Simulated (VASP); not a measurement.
# Hf (P6_3/mmc) in VASP: single point with PBEsol

Aim: the single point of Hf with PBEsol.

Program: VASP 6.6.1. These are calculated values, not measurements. Logs are shortened: lines on timing, memory, paths and dates and some standing lists are left out, and cuts for length are marked.

### 1 The cell of the first run

It takes space group P6_3/mmc (No. 194, hexagonal). The conventional cell has a = 3.155 Å, b = 3.155 Å, c = 10.085 Å, α = 90.00°, β = 90.00°, γ = 120.00°. Within 4.1 Å of Hf (site symmetry -3m) lie 12 Hf at 3.11 to 3.16 Å. Hf (site symmetry -6m2) has 12 Hf at 3.11 to 3.16 Å within 4.1 Å.

### 2 Single point, PBEsol

The input, INCAR:

```
SYSTEM = Hf
PREC     = Accurate       ! precision mode
ENCUT    = 500            ! plane-wave cutoff, eV
EDIFF    = 1E-6           ! SCF threshold, eV
ISMEAR   = -1             ! smearing method
SIGMA    = 0.1            ! smearing width, eV
LREAL    = .FALSE.        ! projectors in reciprocal space
LASPH    = .TRUE.         ! aspherical terms in the spheres
NELM     = 120            ! most SCF steps
ALGO     = Normal         ! electronic algorithm
ISIF     = 2              ! what is computed and relaxed
LWAVE    = .FALSE.        ! write WAVECAR
LCHARG   = .FALSE.        ! write CHGCAR
GGA      = PS             ! functional
NBANDS   = 28             ! bands
GGA_COMPAT= .FALSE.
```

The input, KPOINTS:

```
regular mesh
0
G
  12 12 4
  0 0 0
```

The input, POSCAR:

```
Hf
1.0
    1.5776882419      2.7326361935      0.0000000000
   -1.5776882419      2.7326361935      0.0000000000
    0.0000000000      0.0000000000     10.0846241117
Hf
4
Direct
    0.0000000000      0.0000000000      0.0000000000
    0.0000000000      0.0000000000      0.5000000000
    0.3333333333      0.3333333333      0.7500000000
    0.6666666667      0.6666666667      0.2500000000
```

Potentials or basis: VASP PAW PBE potentials, release 64 (Hf_pv).

On the command line:

```bash
$ cat potpaw_PBE.64/Hf_pv/POTCAR > POTCAR
$ mpirun -np 1 vasp_std > vasp.out
```

OUTCAR:

```text
SYSTEM = Hf
   PREC = Accurate
   ENCUT = 500
   EDIFF = 1E-6
   ISMEAR = -1
   LREAL = .FALSE.
   LASPH = .TRUE.
   NELM = 120
   ISIF = 2
   GGA = PS

 ion  position               nearest neighbor table
   1  0.000  0.000  0.000-   3 3.11   4 3.11   4 3.11   4 3.11   3 3.11   3 3.11
   2  0.000  0.000  0.500-   3 3.11   4 3.11   4 3.11   4 3.11   3 3.11   3 3.11
   3  0.333  0.333  0.750-   1 3.11   2 3.11   1 3.11   2 3.11   1 3.11   2 3.11
   4  0.667  0.667  0.250-   1 3.11   2 3.11   1 3.11   2 3.11   1 3.11   2 3.11

  LATTYP: Found a hexagonal cell.
 ALAT       =     3.1553764838
 C/A-ratio  =     3.1960129523

  Lattice vectors:

 A1 = (   1.5776882419,  -2.7326361935,   0.0000000000)
 A2 = (   1.5776882419,   2.7326361935,   0.0000000000)
 A3 = (   0.0000000000,   0.0000000000,  10.0846241117)

Analysis of symmetry for initial positions (statically):
=====================================================================
 Subroutine PRICEL returns:
 Original cell was already a primitive cell.

 Routine SETGRP: Setting up the symmetry group for a
 hexagonal supercell.

 Subroutine GETGRP returns: Found 24 space group operations
 (whereof 12 operations were pure point group operations)
 out of a pool of 24 trial point group operations.

The static configuration has the point symmetry D_3d.
 The point group associated with its full space group is D_6h.

Analysis of symmetry for dynamics (positions and initial velocities):
=====================================================================
 Subroutine PRICEL returns:
 Original cell was already a primitive cell.

 Routine SETGRP: Setting up the symmetry group for a
 hexagonal supercell.

 Subroutine GETGRP returns: Found 24 space group operations
 (whereof 12 operations were pure point group operations)
 out of a pool of 24 trial point group operations.

The dynamic configuration has the point symmetry D_3d.
 The point group associated with its full space group is D_6h.

 Subroutine INISYM returns: Found 24 space group operations
 (whereof 12 operations are pure point group operations),
 and found     1 'primitive' translations

----------------------------------------------------------------------------------------

                                     Primitive cell

  volume of cell :      86.9546

  direct lattice vectors                    reciprocal lattice vectors
     1.577688242  2.732636193  0.000000000     0.316919393  0.182973497  0.000000000
    -1.577688242  2.732636193  0.000000000    -0.316919393  0.182973497  0.000000000
     0.000000000  0.000000000 10.084624112     0.000000000  0.000000000  0.099160860

  length of vectors
     3.155376484  3.155376484 10.084624112     0.365946994  0.365946994  0.099160860

  position of ions in fractional coordinates (direct lattice)
     0.000000000  0.000000000  0.000000000
     0.000000000  0.000000000  0.500000000
     0.333333333  0.333333333  0.750000000
     0.666666667  0.666666667  0.250000000

  ion indices of the primitive-cell ions
   primitive index   ion index
                 1           1
                 2           2
                 3           3
                 4           4

----------------------------------------------------------------------------------------

 KPOINTS: regular mesh

Automatic generation of k-mesh.
 Grid dimensions read from file:
 generate k-points for:   12   12    4

 Generating k-lattice:

  Cartesian coordinates                     Fractional coordinates (reciprocal lattice)
     0.026409949  0.015247791  0.000000000     0.083333333  0.000000000  0.000000000
    -0.026409949  0.015247791  0.000000000     0.000000000  0.083333333  0.000000000
     0.000000000  0.000000000  0.024790215     0.000000000  0.000000000  0.250000000

  Length of vectors
     0.030495583  0.030495583  0.024790215

  Shift w.r.t. Gamma in fractional coordinates (k-lattice)
     0.000000000  0.000000000  0.000000000

 Subroutine IBZKPT returns following result:
 ===========================================

 Found     57 irreducible k-points:

 Following reciprocal coordinates:
            Coordinates               Weight
  0.000000  0.000000  0.000000      1.000000
  0.083333  0.000000  0.000000      6.000000
  0.166667 -0.000000  0.000000      6.000000
  0.250000  0.000000  0.000000      6.000000
  0.333333 -0.000000  0.000000      6.000000
  0.416667 -0.000000  0.000000      6.000000
[... 16 lines left out ...]
  0.250000  0.000000  0.250000     12.000000
  0.333333 -0.000000  0.250000     12.000000
 [... further k-points ...]
   k-points           NKPTS =     57   k-points in BZ     NKDIM =     57   number of bands    NBANDS=     28
   number of dos      NEDOS =    301   number of ions     NIONS =      4
   total plane-waves  NPLWV =  46080
   dimension x,y,z NGX =    24 NGY =   24 NGZ =   80
   dimension x,y,z NGXF=    48 NGYF=   48 NGZF=  160
   ions per type =               4
   NGX,Y,Z   is equivalent  to a cutoff of  12.64, 12.64, 13.19 a.u.
   NGXF,Y,Z  is equivalent  to a cutoff of  25.29, 25.29, 26.38 a.u.
 SYSTEM =  Hf
   PREC   = accura    normal or accurate (medium, high low for compatibility)
   ISTART =      0    job   : 0-new  1-cont  2-samecut
   ICHARG =      2    charge: 1-file 2-atom 10-const
   ISPIN  =      1    spin polarized calculation?
   LNONCOLLINEAR =      F non collinear calculations
   LSORBIT =      F    spin-orbit coupling
   LASPH  =      T    aspherical Exc in radial PAW
   ENCUT  =  500.0 eV  36.75 Ry    6.06 a.u.   5.75  5.75 18.39*2*pi/ulx,y,z
   NELM   =    120;   NELMIN=  2; NELMDL= -5     # of ELM steps
   EDIFF  = 0.1E-05   stopping-criterion for ELM
   LREAL  =      F    real-space projection
   EDIFFG = 0.1E-04   stopping-criterion for IOM
   NSW    =      0    number of steps for IOM
   IBRION =     -1    ionic relax: 0-MD 1-quasi-New 2-CG
   NFREE  =      0    steps in history (QN), initial steepest desc. (CG)
   ISIF   =      2    stress and relaxation
   ISYM   =      2    0-nonsym 1-usesym 2-fastsym
   POTIM  = 0.5000    time-step for ionic-motion
   TEBEG  =    0.0;   TEEND  =   0.0 temperature during run
   PSTRESS=    0.0 pullay stress
   NELECT =      40.0000    total number of electrons
   NUPDOWN=      -1.0000    fix difference up-down
   EMIN   =  10.00;   EMAX   =-10.00  energy-range for DOS
   EFERMI =   0.00;   METHOD = LEGACY
   ISMEAR =    -1;   SIGMA  =   0.10  broadening in eV -4-tet -1-fermi 0-gaus
   EFERMI_NEDOS =   21; number of points for ismear=-14 and -15
   IALGO  =     38    algorithm
   IMIX   =      4    mixing-type and parameters
     AMIX     =   0.40;   BMIX     =  1.00
     AMIX_MAG =   1.60;   BMIX_MAG =  1.00
  volume/ion in A,a.u.               =      21.74       146.70
  Fermi-wavevector in a.u.,A,eV,Ry     =   1.263758  2.388156 21.729651  1.597084
  Thomas-Fermi vector in A             =   2.397098
   LORBIT       =      0    0 simple, 1 ext, 2 COOP (PROOUT), +10 PAW based schemes
   GGA     = PS    functional components
   LHFCALC =     F    Hartree Fock is set to
   AEXX    =    0.0000 exact exchange contribution
   IVDW    =     0    specifies the selected vdW correction
   LEPSILON=     F    determine dielectric tensor
   LRPA    =     F    only Hartree local field effects (RPA)
 non-spin polarized calculation
  energy-cutoff  :      500.00
  volume of cell :       86.95
 maximum number of plane-waves:      2228
   NGX = 11   NGY = 11   NGZ = 37

 number of electron      39.9999994 magnetization

 Free energy of the ion-electron system (eV)
  ---------------------------------------------------
  ext. energy  EPLUGINS =         0.00000000
  ---------------------------------------------------
  free energy    TOTEN  =       -41.87697770 eV

  energy without entropy =      -41.70593521  energy(sigma->0) =      -41.79145646

 E-fermi :   4.8367     XC(G=0): -11.5252

 val. band max:        4.8195486804   @ k =   0.1667  -0.0000   0.2500
 cond. band min:       4.8444965181   @ k =   0.3333   0.1667   0.2500
 fundamental gap:      0.0249478377
 Fermi energy:         4.8367019050

 k-point     1 :       0.0000    0.0000    0.0000
  band No.  band energies     occupation
      1     -26.0241      2.00000
      2     -25.5869      2.00000
      3     -25.5538      2.00000
      4     -25.2277      2.00000
      5     -25.2277      2.00000
      6     -25.1781      2.00000
[... 20 lines left out ...]
     27       6.7190      0.00000
     28       6.7190      0.00000

 k-point     2 :       0.0833    0.0000    0.0000
  band No.  band energies     occupation
      1     -26.0043      2.00000
      2     -25.5944      2.00000
      3     -25.5609      2.00000
      4     -25.2712      2.00000
      5     -25.2420      2.00000
      6     -25.2095      2.00000
[... 20 lines left out ...]
     27       6.7888      0.00000
     28       6.9048      0.00000

 k-point     3 :       0.1667   -0.0000    0.0000
  band No.  band energies     occupation
      1     -25.9479      2.00000
      2     -25.6300      2.00000
      3     -25.5931      2.00000
      4     -25.3845      2.00000
      5     -25.2974      2.00000
      6     -25.2799      2.00000
[... 20 lines left out ...]
     27       7.2330      0.00000
     28       7.2821      0.00000

 k-point     4 :       0.2500    0.0000    0.0000
  band No.  band energies     occupation
      1     -25.8663      2.00000
      2     -25.7193      2.00000
      3     -25.6675      2.00000
      4     -25.5317      2.00000
      5     -25.4499      2.00000
      6     -25.3295      2.00000
[... 20 lines left out ...]
     27       7.4156      0.00000
     28       7.9449      0.00000

 k-point     5 :       0.3333   -0.0000    0.0000
  band No.  band energies     occupation
      1     -25.8434      2.00000
      2     -25.8293      2.00000
      3     -25.7088      2.00000
      4     -25.6761      2.00000
      5     -25.6084      2.00000
      6     -25.3773      2.00000
[... 20 lines left out ...]
     27       7.6505      0.00000
     28       8.9660      0.00000

 k-point     6 :       0.4167   -0.0000    0.0000
  band No.  band energies     occupation
      1     -25.9447      2.00000
      2     -25.9003      2.00000
      3     -25.7822      2.00000
      4     -25.7203      2.00000
      5     -25.6172      2.00000
      6     -25.4115      2.00000
[... 463 lines left out ...]
      5     -25.2368      2.00000
      6     -25.2264      2.00000
[... 20 lines left out ...]
     27       6.6023      0.00000
     28       6.7488      0.00000

 k-point    22 :       0.1667   -0.0000    0.2500
  band No.  band energies     occupation
      1     -25.9228      2.00000
      2     -25.7424      2.00000
      3     -25.4825      2.00000
      4     -25.3727      2.00000
      5     -25.3282      2.00000
      6     -25.2740      2.00000
[... 20 lines left out ...]
     27       6.9744      0.00000
     28       7.1917      0.00000

 k-point    23 :       0.2500    0.0000    0.2500
  band No.  band energies     occupation
      1     -25.8549      2.00000
      2     -25.7666      2.00000
      3     -25.6204      2.00000
      4     -25.5091      2.00000
      5     -25.4763      2.00000
      6     -25.3677      2.00000
[... 20 lines left out ...]
     27       7.5355      0.00000
     28       8.0548      0.00000

 k-point    24 :       0.3333   -0.0000    0.2500
  band No.  band energies     occupation
      1     -25.8530      2.00000
      2     -25.7989      2.00000
      3     -25.7626      2.00000
      4     -25.6498      2.00000
      5     -25.5848      2.00000
      6     -25.4062      2.00000
[... 20 lines left out ...]
     27       8.2515      0.00000
     28       9.0480      0.00000

 [... further k-points ...]

------------------------ aborting loop because EDIFF is reached ----------------------------------------

  FORCE on cell =-STRESS in cart. coord.  units (eV):
  Direction    XX          YY          ZZ          XY          YZ          ZX
  --------------------------------------------------------------------------------------
  -------------------------------------------------------------------------------------
  Total       -0.2062796     -0.2062796     -0.2502326     -0.0000000      0.0000000      0.0000000
  in kB       -3.8007922     -3.8007922     -4.6106457     -0.0000000      0.0000000      0.0000000
  external PRESSURE =      -4.0707434 kB  Pullay stress =       0.0000000 kB

 VOLUME and BASIS-vectors are now :
 -----------------------------------------------------------------------------
  energy-cutoff  :      500.00
  volume of cell :       86.95
      direct lattice vectors                 reciprocal lattice vectors
     1.577688242  2.732636193  0.000000000     0.316919393  0.182973497  0.000000000
    -1.577688242  2.732636193  0.000000000    -0.316919393  0.182973497  0.000000000
     0.000000000  0.000000000 10.084624112     0.000000000  0.000000000  0.099160860

 POSITION                                       TOTAL-FORCE (eV/Angst)
 -----------------------------------------------------------------------------------
      0.00000      0.00000      0.00000        -0.000000      0.000000      0.000000
      0.00000      0.00000      5.04231        -0.000000      0.000000      0.000000
      0.00000      1.82176      7.56347        -0.000000      0.000000      0.000000
      0.00000      3.64351      2.52116         0.000000     -0.000000     -0.000000
 -----------------------------------------------------------------------------------
    total drift:                                0.000000      0.000000     -0.000000

  FREE ENERGIE OF THE ION-ELECTRON SYSTEM (eV)
  ---------------------------------------------------
  free  energy   TOTEN  =       -41.8769776986 eV

  energy  without entropy=      -41.7059352150  energy(sigma->0) =      -41.79145646
```

Run time: 99 s. Hardware: 1 thread of Intel Xeon 8481C, shared host; peak memory 0.26 GiB.

What came out:

```yaml
Free_energy: -41.8770 eV
Pressure: -0.4 GPa
Band_gap_on_the_k_mesh: zero (bands 20 and 21 overlap by 1.52 eV)
```

Levels at points of the mesh, in eV from the Fermi level:
| k point | band 17 | band 18 | band 19 | band 20 | band 21 | band 22 | band 23 | band 24 |
| --- | --- | --- | --- | --- | --- | --- | --- | --- |
| (0.00, 0.00, 0.00) | 0.16 | 0.20 | 0.82 | 1.04 | 1.04 | 1.17 | 1.17 | 1.53 |
| (0.50, 0.00, 0.00) | -1.63 | -1.56 | -1.22 | -0.08 | 0.04 | 0.95 | 1.40 | 1.62 |
| (0.00, 0.00, 0.50) | 0.22 | 0.22 | 1.01 | 1.01 | 1.24 | 1.24 | 1.24 | 1.24 |
| (0.50, 0.00, 0.50) | -1.92 | -1.92 | -0.18 | -0.18 | 0.89 | 0.89 | 1.45 | 1.45 |

Caveat: the PAW data sets were made with another functional, which shifts forces and pressure a little; spin-orbit coupling is left out, which moves the levels of the heavy elements.

The gap in the log of VASP goes by the Fermi energy; the results here count the filled bands.